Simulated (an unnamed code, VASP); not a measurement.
## MoS2: VASP beside the unnamed code

```xyz
6
Lattice="3.1922 0.0000 0.0000 -1.5961 2.7646 0.0000 0.0000 0.0000 13.3783" Properties=species:S:1:pos:R:3 pbc="T T T"
Mo    1.5961    0.9215    3.3446
Mo    0.0000    1.8430   10.0337
S     1.5961    0.9215    8.4696
S     0.0000    1.8430    4.9087
S     1.5961    0.9215   11.5979
S     0.0000    1.8430    1.7804
```

Alike in both runs: task relaxation of cell and atoms; functional LDA; k mesh 12 × 12 × 2; occupations gaussian, width 0.02 eV; no spin polarisation.

|  | VASP | unnamed code |
| --- | --- | --- |
| version | VASP 6.6.1 | unnamed code |
| potentials or method | VASP PAW LDA potentials, release 64 (Mo_sv, S) | scalar-relativistic, plane waves, PAW |
| plane-wave cutoff (eV) | 600 | 420 |
| valence electrons in the cell | 52 | 52 |

VASP gave:

| Item | Value |
| --- | --- |
| gap on the k mesh at the Fermi level, each at its own relaxed structure (eV) | 0.74 |
| relaxed volume (Å³/atom) | 17.01 |
| relaxed length of the cell vector where the two differ most in proportion (Å) | 3.124 |

Question: Which values does the unnamed code return?

Answer: gap on the k mesh at the Fermi level, each at its own relaxed structure (eV): 0.73; relaxed volume (Å³/atom): 17.00; relaxed length of the cell vector where the two differ most in proportion (Å): 3.122.

LDA's correlation is that of Perdew and Zunger in VASP and of Perdew and Wang (1992) in the unnamed code.

Cost of the runs:

- unnamed code: 9.7 s of wall time on 4 threads of an Intel Xeon 6975P-C (Granite Rapids), started by `dft run input.yaml --threads 4 --pin off --max-ram 8192MiB --backend cpu --events-out ev --progress --plain --runs-dir out`.

Each run was timed once on a host shared with other jobs, which can slow it. The unnamed code's time covers its whole relaxation, of 7 steps. The unnamed code was a development build. These times show the scale of the cost.
